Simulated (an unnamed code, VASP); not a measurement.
**CsI: VASP beside the unnamed code**

Contents of POSCAR:

```
CsI
1.0
    0.0000000000      4.3710249084      4.3710249084
    4.2836044102      0.0000000000      4.3710249084
    4.2836044102      4.3710249084      0.0000000000
Cs I
1 1
Direct
    0.0000000000      0.0000000000      0.0000000000
    0.2500000000      0.2500000000      0.2500000000
```

INCAR.step1

```
PREC = Accurate ; ENCUT = 400
EDIFF = 1E-5 ; ISMEAR = 0
SIGMA = 0.01 ; LREAL = F
LASPH = T ; NELM = 120
ALGO = Normal ; ISIF = 2
LWAVE = T ; LCHARG = F
NBANDS = 15 ; GGA = PE
GGA_COMPAT = F
```

INCAR.step2

```
PREC = Accurate ; ENCUT = 400
EDIFF = 1E-6 ; ISMEAR = 0
SIGMA = 0.01 ; LREAL = F
LASPH = T ; NELM = 120
ALGO = Normal ; ISIF = 2
LWAVE = F ; LCHARG = F
GGA = PE ; LHFCALC = T
HFSCREEN = 0.2079 ; PRECFOCK = Normal
NBANDS = 15 ; ISTART = 1
GGA_COMPAT = F
```

The input KPOINTS:

```
Automatic mesh
0
Gamma
  4 4 4
```

Input for the unnamed code:

```yaml
crystal:
  lattice:
    - [0.0, 4.3710249084, 4.3710249084]
    - [4.2836044102, 0.0, 4.3710249084]
    - [4.2836044102, 4.3710249084, 0.0]
  atoms:
    - { symbol: Cs, position: [0.0, 0.0, 0.0] }
    - { symbol: I, position: [0.25, 0.25, 0.25] }
kpoints:
  mp_grid: { grid: [4, 4, 4] }
  band_path:
    path:
      - [0.0, 0.0, 0.0]
      - [-0.5, -0.5, 0.0]
      - [-0.375, -0.375, 0.25]
      - [-0.375, 0.0, 0.375]
      - [0.0, 0.0, 0.5]
      - [-0.5, -0.25, 0.25]
    npoints: 1
hamiltonian:
  xc: hse06
scf:
  occupations: { method: fixed }
  n_extra_bands: 4
output:
  forces: true
  stress: true
  eigenvalues: true
```

Change from the starting cell: uniaxial_x strain -2.0%.

Alike in both runs: task single point; functional HSE06; k mesh 4 × 4 × 4; no spin polarisation.

```csv
,VASP,unnamed code
version,VASP 6.6.1,unnamed code
potentials or method,"VASP PAW PBE potentials, release 64 (Cs_sv, I)","plane waves, PAW"
plane-wave cutoff (eV),400,420
occupations,"gaussian, width 0.01 eV",fixed
valence electrons in the cell,16,26
```

|  | VASP | unnamed code | unnamed code less VASP |
| --- | --- | --- | --- |
| gap on the k mesh at the Fermi level (eV) | 4.66 | 4.65 | -0.001 |
| pressure (GPa) | 0.1 | 0.1 | +0.01 |

VASP's potentials hold 16 valence electrons a cell and the unnamed code's 26, so a difference there can come from the potentials and not from the codes. The unnamed code's warnings: stress exchange threshold loose, stress scf threshold loose.

Neither program's run includes spin-orbit coupling.
